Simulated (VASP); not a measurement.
Here is a VASP 6.6.1 calculation.

The input INCAR:

```
SYSTEM = MoSeS
PREC     = Accurate       ! precision mode
ENCUT    = 400            ! plane-wave cutoff, eV
EDIFF    = 1E-6           ! SCF threshold, eV
ISMEAR   = 0              ! smearing method
SIGMA    = 0.04           ! smearing width, eV
LREAL    = .FALSE.        ! projectors in reciprocal space
LASPH    = .TRUE.         ! aspherical terms in the spheres
NELM     = 120            ! most SCF steps
ALGO     = Normal         ! electronic algorithm
ISIF     = 2              ! what is computed and relaxed
LWAVE    = .FALSE.        ! write WAVECAR
LCHARG   = .TRUE.         ! write CHGCAR
LDIPOL   = .TRUE.       
IDIPOL   = 3            
DIPOL    = 0.5 0.5 0.424
GGA      = PS             ! functional
IVDW     = 13             ! dispersion correction
LELF     = .TRUE.         ! ELF
LVHAR    = .TRUE.       
LVACPOTAV= .TRUE.       
NBANDS   = 20             ! bands
GGA_COMPAT= .FALSE.      
NELMDL   = -8
```

Contents of KPOINTS:

```
regular mesh
0
G
  12 12 1
  0 0 0
```

Contents of POSCAR:

```
MoSeS
1.0
    3.1904866898      0.0000000000      0.0000000000
   -1.5952433449      2.7630425238      0.0000000000
    0.0000000000      0.0000000000     21.4000000000
S Mo Se
1 1 1
Direct
    0.6666666667      0.3333333333      0.3503497839
    0.3333333333      0.6666666667      0.4216559004
    0.6666666667      0.3333333333      0.5011992950
```

Potentials or basis: VASP PAW PBE potentials, release 64 (S, Mo_sv, Se).

The run is started by

```console
$ cat potpaw_PBE.64/S/POTCAR potpaw_PBE.64/Mo_sv/POTCAR potpaw_PBE.64/Se/POTCAR > POTCAR
$ mpirun -np 1 vasp_std > vasp.out
```

Problem. Predict the largest force.

Solution. 0.004 eV/Å.

Problem. What does it give for the dispersion energy per atom?

Solution. -0.180 eV.

Forces on the atoms (eV/Å):
```
S    0.000  0.000 -0.004
Mo   0.000  0.000  0.001
Se   0.000  0.000  0.003
```

Caveat: the PAW data sets were made with another functional, which shifts forces and pressure a little.

Time and hardware: the PBEsol+D4 single point behind this (3 atoms in its input) took 48 s of wall time on one MPI rank of Intel Xeon 8481C. The host was shared with other jobs.
